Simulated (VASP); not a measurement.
Wanted: the native input for a VASP 6.6.1 run.

- Task: single point
- Functional: r2SCAN
- Potentials or basis: VASP PAW PBE potentials, release 64 (Rb_sv, Br)
- Cutoff: 520 eV
- k mesh: 6 × 6 × 6
- Occupations: gaussian, width 0.02 eV
- Spin: no spin polarisation
- Dipole correction: no
- Further INCAR settings: ALGO = Normal; EDIFF = 1e-06; NBANDS = 15

The system is RbBr.

```
CELL_PARAMETERS angstrom
4.07966 0.00000 0.00000
0.00000 4.07966 0.00000
0.00000 0.00000 4.31175
ATOMIC_POSITIONS crystal
Rb 0.00000 0.00000 0.00000
Br 0.50000 0.50000 0.50000
```

This cell differs from its parent crystal: uniaxial strain along c: +4.5 %.

These files were run (other wordings do the same):

POSCAR

```
RbBr
1.0
    4.0796589304      0.0000000000      0.0000000000
    0.0000000000      4.0796589304      0.0000000000
    0.0000000000      0.0000000000      4.3117507785
Rb Br
1 1
Direct
    0.0000000000      0.0000000000      0.0000000000
    0.5000000000      0.5000000000      0.5000000000
```

INCAR.step1

```
SYSTEM = RbBr
ALGO = Normal
EDIFF = 1E-4
ENCUT = 520
GGA = PE
ISMEAR = 0
LASPH = .TRUE.
LCHARG = .FALSE.
LREAL = .FALSE.
LWAVE = .TRUE.
NBANDS = 15
NELM = 80
PREC = Accurate
SIGMA = 0.02
```

INCAR.step2

```
SYSTEM = RbBr
ALGO = Normal
EDIFF = 1E-6
ENCUT = 520
ISIF = 2
ISMEAR = 0
ISTART = 1
LASPH = .TRUE.
LCHARG = .FALSE.
LMIXTAU = .TRUE.
LREAL = .FALSE.
LWAVE = .FALSE.
METAGGA = R2SCAN
NBANDS = 15
NELM = 80
PREC = Accurate
SIGMA = 0.02
```

KPOINTS

```
k-points
0
G
  6 6 6
  0 0 0
```

Potentials or basis: VASP PAW PBE potentials, release 64 (Rb_sv, Br).

Run with:

```bash
$ cat potpaw_PBE.64/Rb_sv/POTCAR potpaw_PBE.64/Br/POTCAR > POTCAR
$ cp INCAR.step1 INCAR
$ mpirun -np 1 vasp_std > vasp.out
$ cp INCAR.step2 INCAR
$ mpirun -np 1 vasp_std > vasp.out
```

It gave:

```yaml
Pressure: -0.3 GPa
Band_gap_on_the_k_mesh: 4.62 eV (least direct gap 4.77 eV)
```

Caveat: the cell differs from its parent crystal (uniaxial strain along c: +4.5 %); the PAW data sets were made with another functional, which shifts forces and pressure a little.

Run time: 59 s on 1 thread of Intel(R) Xeon(R) 6975P-C (Granite Rapids) (shared host), peak memory 0.19 GiB.
